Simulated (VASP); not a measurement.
Runs of VASP 6.6.1 on TiSi (CsCl type). The structure is that of space group Pm-3m (No. 221), or close to it. The cells are those of the table. 

| task | level | cell | gap on the mesh (eV) | pressure (GPa) |
| --- | --- | --- | --- | --- |
| single point | PBE | a = 2.765 Å, 2 atoms | none | 88.4 |
| single point | RPBE | a = 3.114 Å, 2 atoms | none | 2.5 |
| single point | PBE | a = 3.114 Å, 2 atoms | none | -0.1 |
| single point | PBE | a = 2.627 Å, 2 atoms | none | 169.5 |
| relaxation of cell and atoms | PBE | relaxed from a = 2.949 Å, 2 atoms | none | 0.0 |
| single point | PBE | a = 3.007 Å, 2 atoms | none | (b) |
| single point | PBE | a = 2.472 Å, 2 atoms | none | (a) |

Alike in all rows: potentials or basis VASP PAW PBE potentials, release 64 (Ti_sv, Si); no spin polarisation; k mesh 14 × 14 × 14; smearing fermi-dirac 0.05 eV.

Question: Estimate the missing entries.

Answer: (a) 323.7; (b) 16.0.

Caveats: the cell stands under pressure (at least some runs); the PAW data sets were made with another functional, which shifts forces and pressure a little (at least some runs).

A gap of «none» marks levels without a gap at the run's occupations.

Wall times with 2 atoms in the input: RPBE single point, 26 s; PBE single point (5 runs), 15 to 42 s each; PBE cell relaxation, 2.6 min. They ran on one MPI rank of Intel Xeon (Emerald Rapids) or Intel Xeon 8481C. The times give a sense of scale, and aren't a controlled comparison. The hosts were shared with other jobs, which can slow a run.
